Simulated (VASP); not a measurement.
Runs of VASP 6.6.1 on PbO. The structure is hexagonal, space group P6_3/mmc (No. 194). Conventional cell: a = 3.566 Å, b = 3.566 Å, c = 6.470 Å, α = 90.00°, β = 90.00°, γ = 120.00°. Within 3.6 Å of Pb (site symmetry -3m) lie 6 O at 2.62 Å and 8 Pb at 3.24 to 3.57 Å. Within 3.6 Å of O (site symmetry -6m2) lie 6 Pb at 2.62 Å and 6 O at 3.57 Å. 

| level | k mesh | cutoff (eV) | smearing | gap on the mesh (eV) | pressure (GPa) |
| --- | --- | --- | --- | --- | --- |
| PBEsol | 6 × 6 × 4, shifted | 600 | fermi-dirac 0.02 eV | 0.66 | -1.9 |
| PBEsol | 3 × 3 × 3 | 600 | fermi-dirac 0.02 eV | 0.31 | -2.1 |
| PBEsol | 6 × 6 × 4 | 600 | gaussian 0.001 eV | none | -2.0 |
| PBEsol | 6 × 6 × 4 | 600 | fermi-dirac 0.02 eV | none | -2.0 |
| r2SCAN | 6 × 6 × 4 | 660 | fermi-dirac 0.02 eV | (b) | (a) |

Alike in all rows: task single point; potentials or basis VASP PAW PBE potentials, release 64 (Pb_d, O); no spin polarisation; cell as given.

**Question.** Fill in the values left out.

**Answer.** (a) 0.1; (b) 0.07.

Caveats: some runs use coarse meshes; the PAW data sets were made with another functional, which shifts forces and pressure a little; spin-orbit coupling is left out, which moves the levels of the heavy elements; semilocal functionals underestimate gaps, and a narrow one can read as zero (at least some runs); a shifted mesh leaves out Γ, where band edges can lie (at least some runs).

A k mesh can miss the band edges, and the runs leave out spin-orbit coupling on Pb.

A gap of «none» marks levels without a gap at the run's occupations.

Wall-clock times with 4 atoms in the input: PBEsol single point (4 runs), 26 s to 5 min each on one MPI rank of Intel Xeon (Emerald Rapids); r2SCAN single point, 4.7 min on one MPI rank of Intel Xeon 8481C. Launch command: `mpirun -np 1 vasp_std > vasp.out`. This isn't a like-for-like benchmark. The hosts were shared with other jobs.
